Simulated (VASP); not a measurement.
# BN (P1) in VASP: further runs

The runs below take BN through relaxation of cell and atoms, single point, with r2SCAN.

All numbers are computed with VASP 6.6.1; they aren't measurements. Logs are shortened: lines on timing, memory, paths and dates and some standing lists are left out, and cuts for length are marked.

### Step 1. The cell of the first run

The typed cell holds 8 atoms: a = 3.644 Å, b = 3.584 Å, c = 3.601 Å, α = 88.64°, β = 89.59°, γ = 90.57°.

### Step 2. Relaxation of cell and atoms, r2SCAN

POSCAR

```
BN
1.0
    3.6444308639      0.0181063238     -0.0129478976
   -0.0181063238     -3.5833194123     -0.0427755683
    0.0129478976     -0.0427755683     -3.6011322565
B N
4 4
Direct
   -0.0025513915      0.0010318686      0.0032424440
    0.5054528565      0.5026515159      0.0008359226
    0.5032802948     -0.0007318217      0.5022242796
    0.0010166058      0.4980590832      0.4989163641
    0.7481973466      0.7486959897      0.7476760998
    0.2496975563      0.2479610430      0.7468038966
    0.2465070388      0.7500133621      0.2483282014
    0.7483996928      0.2523189593      0.2519727919
```

INCAR.step1

```
ALGO     = Normal         # electronic algorithm
EDIFF    = 1E-4           # SCF threshold, eV
ENCUT    = 600            # plane-wave cutoff, eV
GGA      = PE             # functional
ISMEAR   = 0              # smearing method
LASPH    = True           # aspherical terms in the spheres
LCHARG   = False          # write CHGCAR
LREAL    = False          # projectors in reciprocal space
LWAVE    = True           # write WAVECAR
NELM     = 100            # most SCF steps
PREC     = Accurate       # precision mode
SIGMA    = 0.05           # smearing width, eV
```

INCAR.step2

```
ALGO     = Normal         # electronic algorithm
EDIFF    = 1E-7           # SCF threshold, eV
EDIFFG   = -0.01          # ionic threshold
ENCUT    = 600            # plane-wave cutoff, eV
IBRION   = 2              # ionic algorithm
ISIF     = 3              # what is computed and relaxed
ISMEAR   = 0              # smearing method
ISTART   = 1            
LASPH    = True           # aspherical terms in the spheres
LCHARG   = False          # write CHGCAR
LMIXTAU  = True         
LREAL    = False          # projectors in reciprocal space
LWAVE    = False          # write WAVECAR
METAGGA  = R2SCAN         # meta-GGA
NELM     = 100            # most SCF steps
NSW      = 100            # ionic steps
PREC     = Accurate       # precision mode
SIGMA    = 0.05           # smearing width, eV
```

KPOINTS

```
k-points
0
Gamma
  6 6 6
```

Potentials or basis: VASP PAW PBE potentials, release 64 (B, N).

Started as:

```bash
cat potpaw_PBE.64/B/POTCAR potpaw_PBE.64/N/POTCAR > POTCAR
cp INCAR.step1 INCAR
mpirun -np 1 vasp_std > vasp.out
cp INCAR.step2 INCAR
mpirun -np 1 vasp_std > vasp.out
```

OUTCAR:

```text
EDIFF = 1E-7
   EDIFFG = -0.01
   ENCUT = 600
   IBRION = 2
   ISIF = 3
   ISMEAR = 0
   ISTART = 1
   LASPH = True
   LREAL = False
   METAGGA = R2SCAN
   NELM = 100
   NSW = 100
   PREC = Accurate

 ion  position               nearest neighbor table
   1  0.997  0.001  0.003-   7 1.55   6 1.55   8 1.57   5 1.59
   2  0.505  0.503  0.001-   5 1.53   8 1.55   7 1.59   6 1.60
   3  0.503  0.999  0.502-   8 1.54   5 1.54   6 1.57   7 1.59
   4  0.001  0.498  0.499-   7 1.54   6 1.55   8 1.56   5 1.58
   5  0.748  0.749  0.748-   2 1.53   3 1.54   4 1.58   1 1.59
   6  0.250  0.248  0.747-   4 1.55   1 1.55   3 1.57   2 1.60
   7  0.247  0.750  0.248-   4 1.54   1 1.55   2 1.59   3 1.59
   8  0.748  0.252  0.252-   3 1.54   2 1.55   4 1.56   1 1.57

  LATTYP: Found a triclinic cell.
 ALAT       =     3.6014095749
 B/A-ratio  =     1.3938410671
 C/A-ratio  =     3.0307687548
 COS(alpha) =     0.0005890763
 COS(beta)  =     0.6731556422
 COS(gamma) =     0.7004555762

  Lattice vectors:

 A1 = (  -0.0129478976,   0.0427755683,   3.6011322565)
 A2 = (  -0.0310542214,  -3.5405438440,   3.5583566882)
 A3 = (   3.6547477163,   7.2702962850,   7.2748677520)

Analysis of symmetry for initial positions (statically):
=====================================================================
 Subroutine PRICEL returns:
 Original cell was already a primitive cell.

 Routine SETGRP: Setting up the symmetry group for a
 triclinic supercell.

 Subroutine GETGRP returns: Found  1 space group operations
 (whereof  1 operations were pure point group operations)
 out of a pool of  2 trial point group operations.

The static configuration has the point symmetry C_1 .

Analysis of symmetry for dynamics (positions and initial velocities):
=====================================================================
 Subroutine PRICEL returns:
 Original cell was already a primitive cell.

 Routine SETGRP: Setting up the symmetry group for a
 triclinic supercell.

 Subroutine GETGRP returns: Found  1 space group operations
 (whereof  1 operations were pure point group operations)
 out of a pool of  2 trial point group operations.

The dynamic configuration has the point symmetry C_1 .

 Subroutine INISYM returns: Found  1 space group operations
 (whereof  1 operations are pure point group operations),
 and found     1 'primitive' translations

----------------------------------------------------------------------------------------

                                     Primitive cell

  volume of cell :      47.0193

  direct lattice vectors                    reciprocal lattice vectors
     3.644430864  0.018106324 -0.012947898     0.274401779 -0.001398514  0.001003226
    -0.018106324 -3.583319412 -0.042775568     0.001398514 -0.279117556  0.003320489
     0.012947898 -0.042775568 -3.601132257    -0.001003226  0.003320489 -0.277733489

  length of vectors
     3.644498842  3.583620460  3.601409575     0.274407176  0.279140810  0.277755149

  position of ions in fractional coordinates (direct lattice)
     0.997448609  0.001031869  0.003242444
     0.505452856  0.502651516  0.000835923
     0.503280295  0.999268178  0.502224280
     0.001016606  0.498059083  0.498916364
     0.748197347  0.748695990  0.747676100
     0.249697556  0.247961043  0.746803897
     0.246507039  0.750013362  0.248328201
     0.748399693  0.252318959  0.251972792

  ion indices of the primitive-cell ions
   primitive index   ion index
                 1           1
                 2           2
                 3           3
                 4           4
                 5           5
                 6           6
                 7           7
                 8           8

----------------------------------------------------------------------------------------

 KPOINTS: k-points

Automatic generation of k-mesh.
 Grid dimensions read from file:
 generate k-points for:    6    6    6

 Generating k-lattice:

  Cartesian coordinates                     Fractional coordinates (reciprocal lattice)
     0.045733630 -0.000233086  0.000167204     0.166666667  0.000000000  0.000000000
     0.000233086 -0.046519593  0.000553415     0.000000000  0.166666667  0.000000000
    -0.000167204  0.000553415 -0.046288915    -0.000000000  0.000000000  0.166666667

  Length of vectors
     0.045734529  0.046523468  0.046292525

  Shift w.r.t. Gamma in fractional coordinates (k-lattice)
     0.000000000  0.000000000  0.000000000

 Subroutine IBZKPT returns following result:
 ===========================================

 Found    112 irreducible k-points:

 Following reciprocal coordinates:
            Coordinates               Weight
  0.000000  0.000000  0.000000      1.000000
  0.166667  0.000000  0.000000      2.000000
  0.333333 -0.000000  0.000000      2.000000
  0.500000  0.000000  0.000000      1.000000
  0.000000  0.166667  0.000000      2.000000
  0.166667  0.166667  0.000000      2.000000
[... 16 lines left out ...]
  0.333333  0.000000  0.166667      2.000000
  0.500000  0.000000  0.166667      2.000000
 [... further k-points ...]
   k-points           NKPTS =    112   k-points in BZ     NKDIM =    112   number of bands    NBANDS=     21
   number of dos      NEDOS =    301   number of ions     NIONS =      8
   total plane-waves  NPLWV =  27000
   dimension x,y,z NGX =    30 NGY =   30 NGZ =   30
   dimension x,y,z NGXF=    60 NGYF=   60 NGZF=   60
   ions per type =               4   4
   NGX,Y,Z   is equivalent  to a cutoff of  13.68, 13.92, 13.85 a.u.
   NGXF,Y,Z  is equivalent  to a cutoff of  27.37, 27.83, 27.70 a.u.
 SYSTEM =  unknown system
   PREC   = accura    normal or accurate (medium, high low for compatibility)
   ISTART =      1    job   : 0-new  1-cont  2-samecut
   ICHARG =      0    charge: 1-file 2-atom 10-const
   ISPIN  =      1    spin polarized calculation?
   LNONCOLLINEAR =      F non collinear calculations
   LSORBIT =      F    spin-orbit coupling
   LASPH  =      T    aspherical Exc in radial PAW
   ENCUT  =  600.0 eV  44.10 Ry    6.64 a.u.   7.28  7.16  7.19*2*pi/ulx,y,z
   NELM   =    100;   NELMIN=  2; NELMDL=  0     # of ELM steps
   EDIFF  = 0.1E-06   stopping-criterion for ELM
   LREAL  =      F    real-space projection
   EDIFFG = -.1E-01   stopping-criterion for IOM
   NSW    =    100    number of steps for IOM
   IBRION =      2    ionic relax: 0-MD 1-quasi-New 2-CG
   NFREE  =      1    steps in history (QN), initial steepest desc. (CG)
   ISIF   =      3    stress and relaxation
   ISYM   =      2    0-nonsym 1-usesym 2-fastsym
   POTIM  = 0.5000    time-step for ionic-motion
   TEBEG  =    0.0;   TEEND  =   0.0 temperature during run
   PSTRESS=    0.0 pullay stress
   NELECT =      32.0000    total number of electrons
   NUPDOWN=      -1.0000    fix difference up-down
   EMIN   =  10.00;   EMAX   =-10.00  energy-range for DOS
   EFERMI =   0.00;   METHOD = LEGACY
   ISMEAR =     0;   SIGMA  =   0.05  broadening in eV -4-tet -1-fermi 0-gaus
   EFERMI_NEDOS =   21; number of points for ismear=-14 and -15
   IALGO  =     38    algorithm
   IMIX   =      4    mixing-type and parameters
     AMIX     =   0.40;   BMIX     =  1.00
     AMIX_MAG =   1.60;   BMIX_MAG =  1.00
  volume/ion in A,a.u.               =       5.88        39.66
  Fermi-wavevector in a.u.,A,eV,Ry     =   1.440012  2.721228 28.213513  2.073635
  Thomas-Fermi vector in A             =   2.558804
   LORBIT       =      0    0 simple, 1 ext, 2 COOP (PROOUT), +10 PAW based schemes
   METAGGA = R2SCAN    functional components
   LHFCALC =     F    Hartree Fock is set to
   AEXX    =    0.0000 exact exchange contribution
   IVDW    =     0    specifies the selected vdW correction
   LEPSILON=     F    determine dielectric tensor
   LRPA    =     F    only Hartree local field effects (RPA)
 conjugate gradient relaxation of ions
 non-spin polarized calculation
 Gauss-broadening in eV      SIGMA  =   0.05
  energy-cutoff  :      600.00
  volume of cell :       47.02
 maximum number of plane-waves:      1584
 NGX is ok and might be reduce to    30

--------------------------------------- Ionic step        1  -------------------------------------------

 number of electron      31.9999993 magnetization

 Free energy of the ion-electron system (eV)
  ---------------------------------------------------
  ext. energy  EPLUGINS =         0.00000000
  ---------------------------------------------------
  free energy    TOTEN  =       -76.59604701 eV

  energy without entropy =      -76.59604701  energy(sigma->0) =      -76.59604701

------------------------ aborting loop because EDIFF is reached ----------------------------------------

  FORCE on cell =-STRESS in cart. coord.  units (eV):
  Direction    XX          YY          ZZ          XY          YZ          ZX
  --------------------------------------------------------------------------------------
  -------------------------------------------------------------------------------------
  Total       -1.3540926      1.9767978      1.0618041     -1.4247049     -3.3825673      0.9546755
  in kB      -46.1405605     67.3591721     36.1808619    -48.5466661   -115.2606160     32.5304663
  external PRESSURE =      19.1331578 kB  Pullay stress =       0.0000000 kB
[... 321 lines left out ...]
  energy  without entropy=      -76.6981794249  energy(sigma->0) =      -76.69817942

--------------------------------------- Ionic step        9  -------------------------------------------

 number of electron      31.9999988 magnetization

 Free energy of the ion-electron system (eV)
  ---------------------------------------------------
  ext. energy  EPLUGINS =         0.00000000
  ---------------------------------------------------
  free energy    TOTEN  =       -76.69818798 eV

  energy without entropy =      -76.69818798  energy(sigma->0) =      -76.69818798

 E-fermi :   7.5556     XC(G=0): -13.6536

 val. band max:        7.2592213907   @ k =   0.0000   0.0000   0.0000
 cond. band min:      12.2367915401   @ k =   0.0000   0.0000   0.0000
 fundamental gap:      4.9775701494
 Fermi energy:         7.5555525711

 k-point     1 :       0.0000    0.0000    0.0000
  band No.  band energies     occupation
      1     -14.0484      2.00000
      2      -8.3254      2.00000
      3      -8.3254      2.00000
      4      -8.3251      2.00000
      5      -2.0694      2.00000
      6      -2.0693      2.00000
[... 550 lines left out ...]
      5      -1.1889      2.00000
      6      -1.1888      2.00000
[... 13 lines left out ...]
     20      17.4706      0.00000
     21      20.1117      0.00000

 [... further k-points ...]

------------------------ aborting loop because EDIFF is reached ----------------------------------------

  FORCE on cell =-STRESS in cart. coord.  units (eV):
  Direction    XX          YY          ZZ          XY          YZ          ZX
  --------------------------------------------------------------------------------------
  -------------------------------------------------------------------------------------
  Total        0.0051594      0.0000376      0.0001801     -0.0009489     -0.0006853     -0.0011483
  in kB        0.1752224      0.0012767      0.0061151     -0.0322270     -0.0232754     -0.0389996
  external PRESSURE =       0.0608714 kB  Pullay stress =       0.0000000 kB
[... 23 lines left out ...]
  FREE ENERGIE OF THE ION-ELECTRON SYSTEM (eV)
  ---------------------------------------------------
  free  energy   TOTEN  =       -76.6981879813 eV

  energy  without entropy=      -76.6981879813  energy(sigma->0) =      -76.69818798

 reached required accuracy - stopping structural energy minimisation
```

It took 59 min on 1 thread of Intel Xeon Platinum 8375C at 2.90GHz (Ice Lake), shared host; peak memory 0.24 GiB.

Results:

* Free energy: -76.6982 eV
* Relaxed volume: 5.90 Å³/atom
* Relaxed cell: a = 3.613 Å, b = 3.613 Å, c = 3.613 Å, α = 90.00°, β = 90.00°, γ = 90.00°
* Space group after relaxing (to 0.1 Å): F-43m (No. 216)
* Energy gained by relaxing: 12.8 meV/atom
* Ionic steps: 9
* Pressure after relaxing: 0.0 GPa
* Band gap on the k mesh: 4.98 eV

Forces in eV/Å, atoms in the order of the input:
```
B    0.002  0.000  0.000
B    0.000  0.002 -0.001
B    0.001 -0.001  0.001
B   -0.001 -0.001 -0.001
N    0.000  0.000  0.001
N   -0.002  0.000  0.000
N    0.000  0.000 -0.001
N   -0.001  0.001  0.000
```

The path:
| step | energy change (eV) | largest force (eV/Å) | pressure (GPa) | volume (Å³) |
| --- | --- | --- | --- | --- |
| 1 | 0.0000 | 1.0233 | 1.91 | 47.02 |
| 2 | -0.0161 | 1.4287 | -1.81 | 47.47 |
| 3 | -0.0959 | 0.3051 | -0.68 | 47.26 |
| 4 | -0.0989 | 0.2569 | 0.41 | 47.13 |
| 5 | -0.1017 | 0.0720 | -0.05 | 47.18 |
| 6 | -0.1021 | 0.0375 | 0.09 | 47.17 |
| 7 | -0.1021 | 0.0233 | 0.06 | 47.17 |
| 8 | -0.1021 | 0.0126 | -0.03 | 47.18 |
| 9 | -0.1021 | 0.0021 | 0.01 | 47.18 |

Final structure:
```
CELL_PARAMETERS angstrom
3.61327 -0.00003 0.00003
-0.00005 -3.61335 -0.00005
0.00000 0.00002 -3.61335
ATOMIC_POSITIONS crystal
B 0.99998 0.00000 0.00001
B 0.50000 0.50001 0.99999
B 0.49999 0.99999 0.50001
B 0.00001 0.49999 0.50000
N 0.75000 0.75000 0.75000
N 0.25001 0.25000 0.75000
N 0.25000 0.75001 0.24999
N 0.75000 0.25000 0.25000
```

Caveat: the PAW data sets were made with another functional, which shifts forces and pressure a little. A k mesh can miss the band edges.

(Continued in part 2 of 2.)
